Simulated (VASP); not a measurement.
Set up this calculation in VASP 6.6.1, as the native input.

```yaml
Task: single point
Functional: PBEsol
Potentials_or_basis: VASP PAW PBE potentials, release 64 (Tc_pv)
Cutoff: 500 eV
k_mesh: 17 × 17 × 17
Occupations: methfessel-paxton, width 0.1 eV
Spin: no spin polarisation
Dipole_correction: no
Further_INCAR_settings: ALGO = Normal; EDIFF = 1e-06; NBANDS = 12
```

The structure of Tc lies in POSCAR:

```
Tc
1.0
    2.4950953212      0.0000000000      0.0000000000
    0.0000000000      2.4950953212      0.0000000000
    0.0000000000      0.0000000000      2.4950953212
Tc
1
Direct
    0.0000000000      0.0000000000      0.0000000000
```

This isn't the form of Tc at room conditions, which is hcp.

One way to write it, as run:

INCAR

```
ALGO     = Normal         # electronic algorithm
EDIFF    = 1E-6           # SCF threshold, eV
ENCUT    = 500            # plane-wave cutoff, eV
GGA      = PS             # functional
GGA_COMPAT= F            
ISIF     = 2              # what is computed and relaxed
ISMEAR   = 1              # smearing method
LASPH    = T              # aspherical terms in the spheres
LCHARG   = T              # write CHGCAR
LELF     = T              # ELF
LREAL    = F              # projectors in reciprocal space
LVHAR    = T            
LWAVE    = F              # write WAVECAR
NBANDS   = 12             # bands
NELM     = 120            # most SCF steps
PREC     = Accurate       # precision mode
SIGMA    = 0.1            # smearing width, eV
```

KPOINTS

```
k-points
0
Gamma
  17 17 17
```

Potentials or basis: VASP PAW PBE potentials, release 64 (Tc_pv).

Run with:

```bash
$ cat potpaw_PBE.64/Tc_pv/POTCAR > POTCAR
$ mpirun -np 1 vasp_std > vasp.out
```

It gave:

```
Pressure               : 2.0 GPa
Band gap on the k mesh : zero (an odd number of electrons rules out a gap without spin polarisation)
```

Caveat: the PAW data sets were made with another functional, which shifts forces and pressure a little.

Wall time 22 s on 1 thread of Intel Xeon 8481C (shared host), peak memory 0.14 GiB.
